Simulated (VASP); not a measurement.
# HfSi3W (I4mm) in VASP: further runs

The runs below take HfSi3W through single point, with PBE.

Everything below comes from runs of VASP 6.6.1. Logs are shortened: lines on timing, memory, paths and dates and some standing lists are left out, and cuts for length are marked.

## Step 1: The cell of the first run

Symmetry: I4mm, No. 107, tetragonal system. The conventional cell has a = 3.937 Å, b = 3.937 Å, c = 10.880 Å, α = 90.00°, β = 90.00°, γ = 90.00°. Within 3.7 Å of Hf (site symmetry 4mm) lie 8 Si at 2.83 to 2.88 Å and 5 W at 3.37 to 3.54 Å. Si (site symmetry 2mm) has 2 W at 2.44 Å and 6 Si at 2.53 to 2.78 Å and 2 Hf at 2.88 Å within 3.2 Å. Si (site symmetry 4mm) has 1 W at 2.42 Å and 4 Si at 2.53 Å and 4 Hf at 2.83 Å within 3.2 Å. Within 3.2 Å of W (site symmetry 4mm) lie 5 Si at 2.42 to 2.44 Å.

## Step 2: Single point, PBE

INCAR

```
SYSTEM = HfSi3W
  ALGO = Normal
  EDIFF = 1E-6
  ENCUT = 500
  GGA = PE
  GGA_COMPAT = .False.
  ISIF = 2
  ISMEAR = 0
  LASPH = .True.
  LCHARG = .False.
  LREAL = .False.
  LWAVE = .False.
  NBANDS = 26
  NELM = 120
  PREC = Accurate
  SIGMA = 0.2
```

KPOINTS

```
k-points
0
Gamma
  6 6 6
  0 0 0
```

POSCAR

```
HfSi3W
1.0
   -1.9682751913      1.9682751913      5.4398815937
    1.9682751913     -1.9682751913      5.4398815937
    1.9682751913      1.9682751913     -5.4398815937
Hf Si W
1 3 1
Direct
   -0.0279783189     -0.0279783189      0.0000000000
    0.2788993102      0.7788993102      0.5000000000
    0.7788993102      0.2788993102      0.5000000000
    0.4244260492      0.4244260492      0.0000000000
    0.6467536493      0.6467536493      0.0000000000
```

Potentials or basis: VASP PAW PBE potentials, release 64 (Hf_pv, Si, W_sv).

The run is started by

```sh
> cat potpaw_PBE.64/Hf_pv/POTCAR potpaw_PBE.64/Si/POTCAR potpaw_PBE.64/W_sv/POTCAR > POTCAR
> mpirun -np 1 vasp_std > vasp.out
```

OUTCAR:

```text
SYSTEM = HfSi3W
   EDIFF = 1E-6
   ENCUT = 500
   GGA = PE
   ISIF = 2
   ISMEAR = 0
   LASPH = .True.
   LREAL = .False.
   NELM = 120
   PREC = Accurate

 ion  position               nearest neighbor table
   1  0.972  0.972  0.000-   4 2.83   4 2.83   4 2.83   4 2.83   2 2.88   3 2.88   3 2.88   2 2.88
                             5 3.37   5 3.37   5 3.37   5 3.37   5 3.54
   2  0.279  0.779  0.500-   5 2.44   5 2.44   4 2.53   4 2.53   3 2.78   3 2.78   3 2.78   3 2.78
                             1 2.88   1 2.88
   3  0.779  0.279  0.500-   5 2.44   5 2.44   4 2.53   4 2.53   2 2.78   2 2.78   2 2.78   2 2.78
                             1 2.88   1 2.88
   4  0.424  0.424  0.000-   5 2.42   3 2.53   2 2.53   2 2.53   3 2.53   1 2.83   1 2.83   1 2.83
                             1 2.83
   5  0.647  0.647  0.000-   4 2.42   3 2.44   2 2.44   2 2.44   3 2.44   1 3.37   1 3.37   1 3.37
                             1 3.37   1 3.54

  LATTYP: Found a body centered tetragonal cell.
 ALAT       =     3.9365503826
 C/A-ratio  =     2.7637810087

  Lattice vectors:

 A1 = (  -1.9682751913,   1.9682751913,   5.4398815937)
 A2 = (   1.9682751913,  -1.9682751913,   5.4398815937)
 A3 = (   1.9682751913,   1.9682751913,  -5.4398815937)

Analysis of symmetry for initial positions (statically):
=====================================================================
 Subroutine PRICEL returns:
 Original cell was already a primitive cell.

 Routine SETGRP: Setting up the symmetry group for a
 body centered tetragonal supercell.

 Subroutine GETGRP returns: Found  8 space group operations
 (whereof  8 operations were pure point group operations)
 out of a pool of 16 trial point group operations.

The static configuration has the point symmetry C_4v.

Analysis of symmetry for dynamics (positions and initial velocities):
=====================================================================
 Subroutine PRICEL returns:
 Original cell was already a primitive cell.

 Routine SETGRP: Setting up the symmetry group for a
 body centered tetragonal supercell.

 Subroutine GETGRP returns: Found  8 space group operations
 (whereof  8 operations were pure point group operations)
 out of a pool of 16 trial point group operations.

The dynamic configuration has the point symmetry C_4v.

 Subroutine INISYM returns: Found  8 space group operations
 (whereof  8 operations are pure point group operations),
 and found     1 'primitive' translations

----------------------------------------------------------------------------------------

                                     Primitive cell

  volume of cell :      84.2987

  direct lattice vectors                    reciprocal lattice vectors
    -1.968275191  1.968275191  5.439881594     0.000000000  0.254029519  0.091913765
     1.968275191 -1.968275191  5.439881594     0.254029519  0.000000000  0.091913765
     1.968275191  1.968275191 -5.439881594     0.254029519  0.254029519  0.000000000

  length of vectors
     6.110689504  6.110689504  6.110689504     0.270146510  0.270146510  0.359251991

  position of ions in fractional coordinates (direct lattice)
     0.972021681  0.972021681  0.000000000
     0.278899310  0.778899310  0.500000000
     0.778899310  0.278899310  0.500000000
     0.424426049  0.424426049  0.000000000
     0.646753649  0.646753649  0.000000000

  ion indices of the primitive-cell ions
   primitive index   ion index
                 1           1
                 2           2
                 3           3
                 4           4
                 5           5

----------------------------------------------------------------------------------------

 KPOINTS: k-points

Automatic generation of k-mesh.
 Grid dimensions read from file:
 generate k-points for:    6    6    6

 Generating k-lattice:

  Cartesian coordinates                     Fractional coordinates (reciprocal lattice)
     0.000000000  0.042338253  0.015318961     0.166666667  0.000000000 -0.000000000
     0.042338253  0.000000000  0.015318961     0.000000000  0.166666667 -0.000000000
     0.042338253  0.042338253  0.000000000     0.000000000  0.000000000  0.166666667

  Length of vectors
     0.045024418  0.045024418  0.059875332

  Shift w.r.t. Gamma in fractional coordinates (k-lattice)
     0.000000000  0.000000000  0.000000000

 Subroutine IBZKPT returns following result:
 ===========================================

 Found     30 irreducible k-points:

 Following reciprocal coordinates:
            Coordinates               Weight
  0.000000  0.000000  0.000000      1.000000
  0.166667  0.000000  0.000000      8.000000
  0.333333  0.000000  0.000000      8.000000
  0.500000 -0.000000  0.000000      4.000000
  0.166667  0.166667  0.000000      8.000000
  0.333333  0.166667 -0.000000     16.000000
[... 16 lines left out ...]
 -0.333333 -0.333333  0.166667      8.000000
 -0.166667 -0.333333  0.166667      8.000000
 [... further k-points ...]
   k-points           NKPTS =     30   k-points in BZ     NKDIM =     30   number of bands    NBANDS=     26
   number of dos      NEDOS =    301   number of ions     NIONS =      5
   total plane-waves  NPLWV = 110592
   dimension x,y,z NGX =    48 NGY =   48 NGZ =   48
   dimension x,y,z NGXF=    96 NGYF=   96 NGZF=   96
   ions per type =               1   3   1
   NGX,Y,Z   is equivalent  to a cutoff of  13.06, 13.06, 13.06 a.u.
   NGXF,Y,Z  is equivalent  to a cutoff of  26.12, 26.12, 26.12 a.u.
 SYSTEM =  HfSi3W
   PREC   = accura    normal or accurate (medium, high low for compatibility)
   ISTART =      0    job   : 0-new  1-cont  2-samecut
   ICHARG =      2    charge: 1-file 2-atom 10-const
   ISPIN  =      1    spin polarized calculation?
   LNONCOLLINEAR =      F non collinear calculations
   LSORBIT =      F    spin-orbit coupling
   LASPH  =      T    aspherical Exc in radial PAW
   ENCUT  =  500.0 eV  36.75 Ry    6.06 a.u.  11.14 11.14 11.14*2*pi/ulx,y,z
   NELM   =    120;   NELMIN=  2; NELMDL= -5     # of ELM steps
   EDIFF  = 0.1E-05   stopping-criterion for ELM
   LREAL  =      F    real-space projection
   EDIFFG = 0.1E-04   stopping-criterion for IOM
   NSW    =      0    number of steps for IOM
   IBRION =     -1    ionic relax: 0-MD 1-quasi-New 2-CG
   NFREE  =      0    steps in history (QN), initial steepest desc. (CG)
   ISIF   =      2    stress and relaxation
   ISYM   =      2    0-nonsym 1-usesym 2-fastsym
   POTIM  = 0.5000    time-step for ionic-motion
   TEBEG  =    0.0;   TEEND  =   0.0 temperature during run
   PSTRESS=    0.0 pullay stress
   NELECT =      36.0000    total number of electrons
   NUPDOWN=      -1.0000    fix difference up-down
   EMIN   =  10.00;   EMAX   =-10.00  energy-range for DOS
   EFERMI =   0.00;   METHOD = LEGACY
   ISMEAR =     0;   SIGMA  =   0.20  broadening in eV -4-tet -1-fermi 0-gaus
   EFERMI_NEDOS =   21; number of points for ismear=-14 and -15
   IALGO  =     38    algorithm
   IMIX   =      4    mixing-type and parameters
     AMIX     =   0.40;   BMIX     =  1.00
     AMIX_MAG =   1.60;   BMIX_MAG =  1.00
  volume/ion in A,a.u.               =      16.86       113.78
  Fermi-wavevector in a.u.,A,eV,Ry     =   1.232827  2.329704 20.678968  1.519861
  Thomas-Fermi vector in A             =   2.367581
   LORBIT       =      0    0 simple, 1 ext, 2 COOP (PROOUT), +10 PAW based schemes
   GGA     = PE    functional components
   LHFCALC =     F    Hartree Fock is set to
   AEXX    =    0.0000 exact exchange contribution
   IVDW    =     0    specifies the selected vdW correction
   LEPSILON=     F    determine dielectric tensor
   LRPA    =     F    only Hartree local field effects (RPA)
 non-spin polarized calculation
 Gauss-broadening in eV      SIGMA  =   0.20
  energy-cutoff  :      500.00
  volume of cell :       84.30
 maximum number of plane-waves:      2172
 NGX is ok and might be reduce to    48

 number of electron      36.0000000 magnetization

 Free energy of the ion-electron system (eV)
  ---------------------------------------------------
  ext. energy  EPLUGINS =         0.00000000
  ---------------------------------------------------
  free energy    TOTEN  =       -38.87907914 eV

  energy without entropy =      -38.81042328  energy(sigma->0) =      -38.84475121

 E-fermi :   8.5539     XC(G=0): -11.4164

 val. band max:        8.5450170706   @ k =   0.1667   0.1667   0.1667
 cond. band min:       8.5568256101   @ k =   0.3333   0.3333   0.0000
 fundamental gap:      0.0118085395
 Fermi energy:         8.5538873277

 k-point     1 :       0.0000    0.0000    0.0000
  band No.  band energies     occupation
      1     -65.0384      2.00000
      2     -29.4602      2.00000
      3     -29.2872      2.00000
      4     -29.2872      2.00000
      5     -23.1366      2.00000
      6     -23.0666      2.00000
[... 18 lines left out ...]
     25      11.5083      0.00000
     26      11.5083      0.00000

 k-point     2 :       0.1667    0.0000    0.0000
  band No.  band energies     occupation
      1     -65.0383      2.00000
      2     -29.4596      2.00000
      3     -29.2929      2.00000
      4     -29.2868      2.00000
      5     -23.1355      2.00000
      6     -23.0796      2.00000
[... 18 lines left out ...]
     25      11.6427      0.00000
     26      12.2520      0.00000

 k-point     3 :       0.3333    0.0000    0.0000
  band No.  band energies     occupation
      1     -65.0382      2.00000
      2     -29.4584      2.00000
      3     -29.3042      2.00000
      4     -29.2860      2.00000
      5     -23.1330      2.00000
      6     -23.1053      2.00000
[... 18 lines left out ...]
     25      12.5605      0.00000
     26      13.2731      0.00000

 k-point     4 :       0.5000   -0.0000    0.0000
  band No.  band energies     occupation
      1     -65.0381      2.00000
      2     -29.4578      2.00000
      3     -29.3099      2.00000
      4     -29.2855      2.00000
      5     -23.1316      2.00000
      6     -23.1183      2.00000
[... 18 lines left out ...]
     25      12.7199      0.00000
     26      13.2799      0.00000

 k-point     5 :       0.1667    0.1667    0.0000
  band No.  band energies     occupation
      1     -65.0382      2.00000
      2     -29.4589      2.00000
      3     -29.2925      2.00000
      4     -29.2925      2.00000
      5     -23.1344      2.00000
      6     -23.0787      2.00000
[... 18 lines left out ...]
     25      12.1748      0.00000
     26      12.1945      0.00000

 k-point     6 :       0.3333    0.1667   -0.0000
  band No.  band energies     occupation
      1     -65.0381      2.00000
      2     -29.4577      2.00000
      3     -29.3038      2.00000
      4     -29.2916      2.00000
      5     -23.1320      2.00000
      6     -23.1037      2.00000
[... 427 lines left out ...]
 k-point    21 :      -0.3333    0.5000    0.1667
  band No.  band energies     occupation
      1     -65.0381      2.00000
      2     -29.4576      2.00000
      3     -29.3038      2.00000
      4     -29.2917      2.00000
      5     -23.1323      2.00000
      6     -23.1037      2.00000
[... 18 lines left out ...]
     25      12.3359      0.00000
     26      12.7417      0.00000

 k-point    22 :      -0.1667    0.5000    0.1667
  band No.  band energies     occupation
      1     -65.0382      2.00000
      2     -29.4583      2.00000
      3     -29.3043      2.00000
      4     -29.2860      2.00000
      5     -23.1334      2.00000
      6     -23.1053      2.00000
[... 18 lines left out ...]
     25      12.2895      0.00000
     26      12.5227      0.00000

 k-point    23 :      -0.3333   -0.3333    0.1667
  band No.  band energies     occupation
      1     -65.0382      2.00000
      2     -29.4588      2.00000
      3     -29.2925      2.00000
      4     -29.2925      2.00000
      5     -23.1351      2.00000
      6     -23.0787      2.00000
[... 18 lines left out ...]
     25      12.2111      0.00000
     26      12.6945      0.00000

 k-point    24 :      -0.1667   -0.3333    0.1667
  band No.  band energies     occupation
      1     -65.0383      2.00000
      2     -29.4595      2.00000
      3     -29.2929      2.00000
      4     -29.2868      2.00000
      5     -23.1361      2.00000
      6     -23.0795      2.00000
[... 18 lines left out ...]
     25      11.5921      0.00000
     26      12.4361      0.00000

 [... further k-points ...]
[... 5 lines left out ...]
  --------------------------------------------------------------------------------------
  -------------------------------------------------------------------------------------
  Total       -0.2626483     -0.2626483     -0.2532493      0.0000000      0.0000000      0.0000000
  in kB       -4.9918800     -4.9918800     -4.8132427      0.0000000      0.0000000      0.0000000
  external PRESSURE =      -4.9323342 kB  Pullay stress =       0.0000000 kB

 VOLUME and BASIS-vectors are now :
 -----------------------------------------------------------------------------
  energy-cutoff  :      500.00
  volume of cell :       84.30
      direct lattice vectors                 reciprocal lattice vectors
    -1.968275191  1.968275191  5.439881594     0.000000000  0.254029519  0.091913765
     1.968275191 -1.968275191  5.439881594     0.254029519  0.000000000  0.091913765
     1.968275191  1.968275191 -5.439881594     0.254029519  0.254029519  0.000000000

 POSITION                                       TOTAL-FORCE (eV/Angst)
 -----------------------------------------------------------------------------------
      0.00000      0.00000     10.57537         0.000000      0.000000     -0.026006
      1.96828     -0.00000      3.03436        -0.000000     -0.000000      0.006904
     -0.00000      1.96828      3.03436        -0.000000     -0.000000      0.006904
      0.00000      0.00000      4.61765         0.000000      0.000000      0.011233
      0.00000      0.00000      7.03653        -0.000000     -0.000000      0.000964
 -----------------------------------------------------------------------------------
    total drift:                               -0.000000     -0.000000     -0.000396

  FREE ENERGIE OF THE ION-ELECTRON SYSTEM (eV)
  ---------------------------------------------------
  free  energy   TOTEN  =       -38.8790791404 eV

  energy  without entropy=      -38.8104232769  energy(sigma->0) =      -38.84475121
```

Run time: 2.5 min. Hardware: 1 thread of Intel Xeon 8481C, shared host; peak memory 0.36 GiB.

Results:

```yaml
Free_energy: -38.8791 eV
Pressure: -0.5 GPa
Largest_force: 0.026 eV/Å
Band_gap_on_the_k_mesh: zero (bands 18 and 19 overlap by 0.21 eV)
```

Forces on the atoms (eV/Å):
```
Hf   0.000  0.000 -0.026
Si   0.000  0.000  0.007
Si   0.000  0.000  0.007
Si   0.000  0.000  0.011
W    0.000  0.000  0.001
```

Levels at points of the mesh, in eV from the Fermi level:
| k point | band 16 | band 17 | band 18 | band 19 | band 20 | band 21 |
| --- | --- | --- | --- | --- | --- | --- |
| (0.00, 0.00, 0.00) | -0.60 | -0.60 | -0.59 | 0.09 | 0.45 | 0.45 |
| (0.50, 0.00, 0.00) | -1.66 | -1.35 | -0.81 | 0.10 | 0.26 | 1.55 |
| (0.50, 0.50, 0.00) | -1.87 | -1.81 | 0.07 | 0.10 | 0.70 | 2.08 |
| (0.50, 0.50, 0.50) | -1.79 | -1.23 | -0.18 | 0.78 | 0.92 | 0.93 |

Caveat: spin-orbit coupling is left out, which moves the levels of the heavy elements.

## Step 3: Single point, PBE

This run uses another cell than the first one, of 15.29 Å³/atom.

INCAR

```
SYSTEM = HfSi3W
  PREC = Accurate
  ENCUT = 500
  EDIFF = 1E-6
  ISMEAR = 0
  SIGMA = 0.2
  LREAL = .False.
  LASPH = .True.
  NELM = 120
  ALGO = Normal
  ISIF = 2
  LWAVE = .False.
  LCHARG = .True.
  GGA = PE
  LELF = .True.
  LVHAR = .True.
  NBANDS = 26
  GGA_COMPAT = .False.
```

KPOINTS

```
regular mesh
0
Gamma
  7 7 7
  0 0 0
```

POSCAR

```
HfSi3W
1.0
   -1.6027997213      1.6027997213      7.4415450103
    1.6027997213     -1.6027997213      7.4415450103
    1.6027997213      1.6027997213     -7.4415450103
Hf Si W
1 3 1
Direct
    0.0054967170      0.0054967170      0.0000000000
    0.3813324931      0.3813324931      0.0000000000
    0.6190163614      0.6190163614      0.0000000000
    0.2031785088      0.2031785088      0.0000000000
    0.7909759196      0.7909759196      0.0000000000
```

Potentials or basis: VASP PAW PBE potentials, release 64 (Hf_pv, Si, W_sv).

The run is started by

```sh
> cat potpaw_PBE.64/Hf_pv/POTCAR potpaw_PBE.64/Si/POTCAR potpaw_PBE.64/W_sv/POTCAR > POTCAR
> mpirun -np 1 vasp_std > vasp.out
```

Wall time 5.2 min (1 thread of Intel Xeon 8481C, shared host); peak memory 0.51 GiB.

Results (log left out):

- Free energy: -40.5168 eV
- Pressure: 0.2 GPa
- Largest force: 0.027 eV/Å
- Band gap on the k mesh: zero (bands 18 and 19 overlap by 0.88 eV)

Forces on the atoms (eV/Å):
```
Hf   0.000  0.000  0.007
Si   0.000  0.000 -0.021
Si   0.000  0.000 -0.014
Si   0.000  0.000  0.000
W    0.000  0.000  0.027
```

Stress tensor (GPa, compression positive):
```
0.12 0.00 0.00
0.00 0.12 0.00
0.00 0.00 0.26
```

Levels at points of the mesh, in eV from the Fermi level:
| k point | band 14 | band 15 | band 16 | band 17 | band 18 | band 19 | band 20 | band 21 | band 22 | band 23 |
| --- | --- | --- | --- | --- | --- | --- | --- | --- | --- | --- |
| (0.00, 0.00, 0.00) | -1.57 | -1.57 | -1.27 | -0.14 | -0.14 | 0.82 | 1.15 | 3.25 | 3.25 | 3.40 |

Caveat: spin-orbit coupling is left out, which moves the levels of the heavy elements.

## Step 4: Single point, PBE

This run uses another cell than the first one, of 15.74 Å³/atom.

INCAR

```
  PREC = Accurate
  ENCUT = 500
  EDIFF = 1E-6
  ISMEAR = 0
  SIGMA = 0.1
  LREAL = F
  LASPH = T
  NELM = 120
  ALGO = Normal
  ISIF = 2
  LWAVE = F
  LCHARG = F
  GGA = PE
  NBANDS = 26
  GGA_COMPAT = F
```

KPOINTS

```
regular mesh
0
Gamma
  8 8 8
```

POSCAR

```
HfSi3W
1.0
   -1.7218312177      1.7218312177      6.6350366031
    1.7218312177     -1.7218312177      6.6350366031
    1.7218312177      1.7218312177     -6.6350366031
Hf Si W
1 3 1
Direct
    0.6109907063      0.6109907063      0.0000000000
    0.0133436204      0.0133436204      0.0000000000
    0.8214600560      0.8214600560      0.0000000000
    0.4232226863      0.4232226863      0.0000000000
    0.2429925710      0.2429925710      0.0000000000
```

The run is started by

```sh
> cat potpaw_PBE.64/Hf_pv/POTCAR potpaw_PBE.64/Si/POTCAR potpaw_PBE.64/W_sv/POTCAR > POTCAR
> mpirun -np 1 vasp_std > vasp.out
```

Run time: 7.9 min. Hardware: 1 thread of Intel Xeon 8481C, shared host; peak memory 0.45 GiB.

The run converged. Its results:

```
Free energy            : -39.9740 eV
Pressure               : 0.3 GPa
Largest force          : 0.258 eV/Å
Band gap on the k mesh : zero (bands 18 and 19 overlap by 0.50 eV)
```

Forces on the atoms (eV/Å):
```
Hf   0.000  0.000  0.258
Si   0.000  0.000 -0.065
Si   0.000  0.000 -0.149
Si   0.000  0.000 -0.208
W    0.000  0.000  0.164
```

Stress tensor (GPa, compression positive):
```
-0.07  0.00  0.00
 0.00 -0.07  0.00
 0.00  0.00  0.97
```

Levels at points of the mesh, in eV from the Fermi level:
```tsv
k point	band 15	band 16	band 17	band 18	band 19	band 20	band 21	band 22
(0.00, 0.00, 0.00)	-2.00	-0.70	-0.67	-0.67	0.02	2.13	2.13	2.36
(0.50, 0.00, 0.00)	-2.55	-1.66	-1.09	0.02	0.04	1.14	1.85	2.92
(0.50, 0.50, 0.00)	-3.58	-2.74	-1.60	-1.50	1.07	1.09	1.85	1.98
(0.50, 0.50, 0.50)	-1.39	-0.55	-0.55	-0.29	0.04	0.74	1.13	1.13
```

Caveat: spin-orbit coupling is left out, which moves the levels of the heavy elements.

## Step 5: Overview

| cell | k mesh | smearing | gap on the mesh (eV) | pressure (GPa) | largest force (eV/Å) |
| --- | --- | --- | --- | --- | --- |
| a = 6.111 Å, angles 142.4, 142.4, 54.2°, 5 atoms, atomic positions A | 6 × 6 × 6 | gaussian 0.2 eV | none | -0.5 | 0.03 |
| a = 7.779 Å, angles 156.2, 156.2, 33.9°, 5 atoms, atomic positions B | 7 × 7 × 7 | gaussian 0.2 eV | none | 0.2 | 0.03 |
| a = 7.068 Å, angles 151.8, 151.8, 40.3°, 5 atoms, atomic positions C | 8 × 8 × 8 | gaussian 0.1 eV | none | 0.3 | 0.26 |

Alike in all rows: task single point; level PBE; potentials or basis VASP PAW PBE potentials, release 64 (Hf_pv, Si, W_sv); no spin polarisation; cutoff (eV) 500.

Caveats: spin-orbit coupling is left out, which moves the levels of the heavy elements.

Total energies depend on the potentials used, so only differences within one code and one set of settings carry meaning.

The gap in the log of VASP goes by the Fermi energy; the results here count the filled bands.